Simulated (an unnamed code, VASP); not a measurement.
# AlNi in VASP and in the unnamed code

```xyz
2
Lattice="2.8597 0.0000 0.0000 0.0000 2.8597 0.0000 0.0000 0.0000 2.8597" Properties=species:S:1:pos:R:3 pbc="T T T"
Al    1.4299    1.4299    1.4299
Ni    0.0000    0.0000    0.0000
```

Alike in both runs: task relaxation of cell and atoms; functional LDA; k mesh 14 × 14 × 14; occupations gaussian, width 0.1 eV; no spin polarisation.

```csv
,VASP,unnamed code
version,VASP 6.6.1,unnamed code
potentials or method,"VASP PAW LDA potentials, release 64 (Al, Ni)","scalar-relativistic, plane waves, PAW"
plane-wave cutoff (eV),600,420
valence electrons in the cell,13,21
```

|  | VASP | unnamed code | unnamed code less VASP |
| --- | --- | --- | --- |
| gap on the k mesh at the Fermi level, each at its own relaxed structure (eV) | none | none | - |
| relaxed volume (Å³/atom) | 11.38 | 11.36 | -0.021 |
| relaxed length of the cell vector where the two differ most in proportion (Å) | 2.834 | 2.832 | -0.0017 |

The unnamed code warns that its potentials were made for another functional, while VASP's fit it. LDA's correlation is that of Perdew and Zunger in VASP and of Perdew and Wang (1992) in the unnamed code. A gap of «none» marks a metal or a gap that the smearing closes. VASP's potentials hold 13 valence electrons a cell and the unnamed code's 21, so a difference there can come from the potentials and not from the codes.

Cost of the runs:

|  | VASP | unnamed code |
| --- | --- | --- |
| wall time | not given | 7.2 s |
| run on | 1 core | 4 threads |
| processor | Intel Xeon 8259CL | Intel Xeon Platinum 8259CL (Skylake/Cascade Lake) |
| launch command | `mpirun -np 1 vasp_std > vasp.out` | `dft run input.yaml --threads 4 --pin off --max-ram 10240MiB --backend cpu --events-out ev --progress --plain --runs-dir out` |

Each time is that of a single run on a shared host, so it is rough. The unnamed code's time covers its whole relaxation, of 5 steps. The unnamed code was a development build.
